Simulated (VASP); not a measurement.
# BaPtPbSe3 (P-6m2) in VASP: further runs

Runs on BaPtPbSe3. Level: PBE. Tasks: single point.

Program: VASP 6.6.1. These are calculated values, not measurements. Logs are shortened: lines on timing, memory, paths and dates and some standing lists are left out, and cuts for length are marked.

## Step 1: The cell of the first run

It takes space group P-6m2 (No. 187, hexagonal). The conventional cell has a = 6.877 Å, b = 6.877 Å, c = 4.040 Å, α = 90.00°, β = 90.00°, γ = 120.00°. Ba (site symmetry -6m2) has 3 Pt at 3.97 Å and 3 Pb at 3.97 Å and 12 Se at 3.99 Å and 2 Ba at 4.04 Å within 5.2 Å. Pt (site symmetry -6m2) has 6 Se at 2.70 Å within 3.6 Å. Pb (site symmetry -6m2) has 6 Se at 2.97 Å and 3 Pt at 3.97 Å and 3 Ba at 3.97 Å and 2 Pb at 4.04 Å within 4.1 Å. Within 3.6 Å of Se (site symmetry mm2) lie 2 Pt at 2.70 Å and 2 Pb at 2.97 Å and 2 Se at 3.10 Å.

The cell was generated, and may not be a known phase.

## Step 2: Single point, PBE

File INCAR:

```
SYSTEM = BaPtPbSe3
PREC     = Accurate       ! precision mode
ENCUT    = 500            ! plane-wave cutoff, eV
EDIFF    = 1E-6           ! SCF threshold, eV
ISMEAR   = 0              ! smearing method
SIGMA    = 0.15           ! smearing width, eV
LREAL    = .FALSE.        ! projectors in reciprocal space
LASPH    = .TRUE.         ! aspherical terms in the spheres
NELM     = 120            ! most SCF steps
ALGO     = Normal         ! electronic algorithm
ISIF     = 2              ! what is computed and relaxed
LWAVE    = .FALSE.        ! write WAVECAR
LCHARG   = .TRUE.         ! write CHGCAR
GGA      = PE             ! functional
LELF     = .TRUE.         ! ELF
LVHAR    = .TRUE.       
NBANDS   = 35             ! bands
GGA_COMPAT= .FALSE.
```

File KPOINTS:

```
regular mesh
0
G
  2 2 3
  0 0 0
```

File POSCAR:

```
BaPtPbSe3
1.0
    6.8768445159      0.0000000000      0.0000000000
   -3.4384222579      5.9555220486      0.0000000000
    0.0000000000      0.0000000000      4.0398125118
Ba Pt Pb Se
1 1 1 3
Direct
    0.0000000000      0.0000000000      0.0000000000
    0.6666666667      0.3333333333      0.0000000000
    0.3333333333      0.6666666667      0.0000000000
   -0.0323401732      0.4838299134      0.5000000000
    0.5161700866      0.4838299134      0.5000000000
    0.5161700866      1.0323401732      0.5000000000
```

Potentials or basis: VASP PAW PBE potentials, release 64 (Ba_sv, Pt, Pb_d, Se).

Run with:

```sh
$ cat potpaw_PBE.64/Ba_sv/POTCAR potpaw_PBE.64/Pt/POTCAR potpaw_PBE.64/Pb_d/POTCAR potpaw_PBE.64/Se/POTCAR > POTCAR
$ mpirun -np 1 vasp_std > vasp.out
```

OUTCAR:

```text
SYSTEM = BaPtPbSe3
   PREC = Accurate
   ENCUT = 500
   EDIFF = 1E-6
   ISMEAR = 0
   LREAL = .FALSE.
   LASPH = .TRUE.
   NELM = 120
   ISIF = 2
   GGA = PE

 ion  position               nearest neighbor table
   1  0.000  0.000  0.000-   2 3.97   3 3.97   3 3.97   2 3.97   2 3.97   3 3.97
   2  0.667  0.333  0.000-   6 2.70   6 2.70   4 2.70   4 2.70   5 2.70   5 2.70   1 3.97   1 3.97
                             1 3.97
   3  0.333  0.667  0.000-   6 2.97   6 2.97   4 2.97   4 2.97   5 2.97   5 2.97   1 3.97   1 3.97
                             1 3.97
   4  0.968  0.484  0.500-   2 2.70   2 2.70   3 2.97   3 2.97
   5  0.516  0.484  0.500-   2 2.70   2 2.70   3 2.97   3 2.97
   6  0.516  0.032  0.500-   2 2.70   2 2.70   3 2.97   3 2.97

  LATTYP: Found a hexagonal cell.
 ALAT       =     6.8768445159
 C/A-ratio  =     0.5874514834

  Lattice vectors:

 A1 = (   6.8768445159,   0.0000000000,   0.0000000000)
 A2 = (  -3.4384222579,   5.9555220486,   0.0000000000)
 A3 = (   0.0000000000,   0.0000000000,   4.0398125118)

Analysis of symmetry for initial positions (statically):
=====================================================================
 Subroutine PRICEL returns:
 Original cell was already a primitive cell.

 Routine SETGRP: Setting up the symmetry group for a
 hexagonal supercell.

 Subroutine GETGRP returns: Found 12 space group operations
 (whereof 12 operations were pure point group operations)
 out of a pool of 24 trial point group operations.

The static configuration has the point symmetry D_3h.

Analysis of symmetry for dynamics (positions and initial velocities):
=====================================================================
 Subroutine PRICEL returns:
 Original cell was already a primitive cell.

 Routine SETGRP: Setting up the symmetry group for a
 hexagonal supercell.

 Subroutine GETGRP returns: Found 12 space group operations
 (whereof 12 operations were pure point group operations)
 out of a pool of 24 trial point group operations.

The dynamic configuration has the point symmetry D_3h.

 Subroutine INISYM returns: Found 12 space group operations
 (whereof 12 operations are pure point group operations),
 and found     1 'primitive' translations

----------------------------------------------------------------------------------------

                                     Primitive cell

[... 78 lines left out ...]
   LREAL  =      F    real-space projection
   EDIFFG = 0.1E-04   stopping-criterion for IOM
   NSW    =      0    number of steps for IOM
   IBRION =     -1    ionic relax: 0-MD 1-quasi-New 2-CG
   NFREE  =      0    steps in history (QN), initial steepest desc. (CG)
   ISIF   =      2    stress and relaxation
   ISYM   =      2    0-nonsym 1-usesym 2-fastsym
   POTIM  = 0.5000    time-step for ionic-motion
   TEBEG  =    0.0;   TEEND  =   0.0 temperature during run
   PSTRESS=    0.0 pullay stress
   NELECT =      52.0000    total number of electrons
   NUPDOWN=      -1.0000    fix difference up-down
   EMIN   =  10.00;   EMAX   =-10.00  energy-range for DOS
   EFERMI =   0.00;   METHOD = LEGACY
   ISMEAR =     0;   SIGMA  =   0.15  broadening in eV -4-tet -1-fermi 0-gaus
   EFERMI_NEDOS =   21; number of points for ismear=-14 and -15
   IALGO  =     38    algorithm
   IMIX   =      4    mixing-type and parameters
     AMIX     =   0.40;   BMIX     =  1.00
     AMIX_MAG =   1.60;   BMIX_MAG =  1.00
  volume/ion in A,a.u.               =      27.58       186.09
  Fermi-wavevector in a.u.,A,eV,Ry     =   1.113062  2.103381 16.856341  1.238906
  Thomas-Fermi vector in A             =   2.249642
   LORBIT       =      0    0 simple, 1 ext, 2 COOP (PROOUT), +10 PAW based schemes
   GGA     = PE    functional components
   LHFCALC =     F    Hartree Fock is set to
   AEXX    =    0.0000 exact exchange contribution
   IVDW    =     0    specifies the selected vdW correction
   LEPSILON=     F    determine dielectric tensor
   LRPA    =     F    only Hartree local field effects (RPA)
 non-spin polarized calculation
 Gauss-broadening in eV      SIGMA  =   0.15
  energy-cutoff  :      500.00
  volume of cell :      165.45
 maximum number of plane-waves:      4239
   NGX = 25   NGY = 25   NGZ = 15

 number of electron      52.0000000 magnetization

 Free energy of the ion-electron system (eV)
  ---------------------------------------------------
  ext. energy  EPLUGINS =         0.00000000
  ---------------------------------------------------
  free energy    TOTEN  =       -24.39373121 eV

  energy without entropy =      -24.32832488  energy(sigma->0) =      -24.36102804

 E-fermi :   5.0567     XC(G=0):  -9.6396

 val. band max:        4.9012046311   @ k =   0.0000   0.0000   0.0000
 cond. band min:       5.0926409080   @ k =   0.0000   0.0000   0.3333
 fundamental gap:      0.1914362770
 Fermi energy:         5.0566945244

 k-point     1 :       0.0000    0.0000    0.0000
  band No.  band energies     occupation
      1     -24.1178      2.00000
      2     -11.9852      2.00000
      3     -11.9852      2.00000
      4     -11.9617      2.00000
      5     -11.9349      2.00000
      6     -11.9349      2.00000
[... 141 lines left out ...]
     34       8.4881      0.00000
     35       9.0976      0.00000

------------------------ aborting loop because EDIFF is reached ----------------------------------------

  FORCE on cell =-STRESS in cart. coord.  units (eV):
  Direction    XX          YY          ZZ          XY          YZ          ZX
  --------------------------------------------------------------------------------------
  -------------------------------------------------------------------------------------
  Total        0.3301822      0.3301822     -0.5550674      0.0000000     -0.0000000      0.0000000
  in kB        3.1973779      3.1973779     -5.3750940      0.0000000     -0.0000000      0.0000000
  external PRESSURE =       0.3398873 kB  Pullay stress =       0.0000000 kB

 VOLUME and BASIS-vectors are now :
 -----------------------------------------------------------------------------
  energy-cutoff  :      500.00
  volume of cell :      165.45
      direct lattice vectors                 reciprocal lattice vectors
     6.876844516  0.000000000  0.000000000     0.145415531  0.083955696  0.000000000
    -3.438422258  5.955522049  0.000000000     0.000000000  0.167911392  0.000000000
     0.000000000  0.000000000  4.039812512     0.000000000  0.000000000  0.247536240

 POSITION                                       TOTAL-FORCE (eV/Angst)
 -----------------------------------------------------------------------------------
      0.00000      0.00000      0.00000        -0.000000     -0.000000      0.000000
      3.43842      1.98517      0.00000        -0.000000     -0.000000      0.000000
     -0.00000      3.97035      0.00000        -0.000000     -0.000000      0.000000
      4.99083      2.88146      2.01991        -0.069336     -0.040031     -0.000000
      1.88601      2.88146      2.01991         0.069336     -0.040031     -0.000000
      3.43842      0.19260      2.01991         0.000000      0.080063      0.000000
 -----------------------------------------------------------------------------------
    total drift:                                0.000000     -0.000000     -0.000000

  FREE ENERGIE OF THE ION-ELECTRON SYSTEM (eV)
  ---------------------------------------------------
  free  energy   TOTEN  =       -24.3937312120 eV

  energy  without entropy=      -24.3283248764  energy(sigma->0) =      -24.36102804
```

stdout:

```text
POSCAR found type information on POSCAR BaPtPbSe
 POSCAR found :  4 types and       6 ions
 scaLAPACK will be used
 LDA part: xc-table for (Slater+PW92), standard interpolation
 POSCAR, INCAR and KPOINTS ok, starting setup
 FFT: planning ... GRIDC
 FFT: planning ... GRID_SOFT
 FFT: planning ... GRID
 WAVECAR not read
 entering main loop
```

Wall time 69 s (1 thread of Intel Xeon 8259CL, shared host); peak memory 0.24 GiB.

What came out:

| Property | Result |
| --- | --- |
| Free energy | -24.3937 eV |
| Pressure | 0.0 GPa |
| Largest force | 0.080 eV/Å |
| Band gap on the k mesh | zero (filled and empty bands touch) |

Forces on the atoms (eV/Å):
```
Ba   0.000  0.000  0.000
Pt   0.000  0.000  0.000
Pb   0.000  0.000  0.000
Se  -0.069 -0.040  0.000
Se   0.069 -0.040  0.000
Se   0.000  0.080  0.000
```

Levels at points of the mesh, in eV from the Fermi level:
```tsv
k point	band 22	band 23	band 24	band 25	band 26	band 27	band 28	band 29	band 30	band 31
(0.00, 0.00, 0.00)	-2.52	-0.78	-0.40	-0.40	-0.16	0.33	0.33	0.91	0.91	2.38
(0.50, 0.00, 0.00)	-2.08	-1.84	-0.87	-0.82	-0.54	0.18	0.34	1.41	2.39	2.84
```

Caveat: the k points lie up to 0.53 Å⁻¹ apart; spin-orbit coupling is left out, which moves the levels of the heavy elements.

[end of part 1 of 2]

The gap in the log of VASP goes by the Fermi energy; the results here count the filled bands.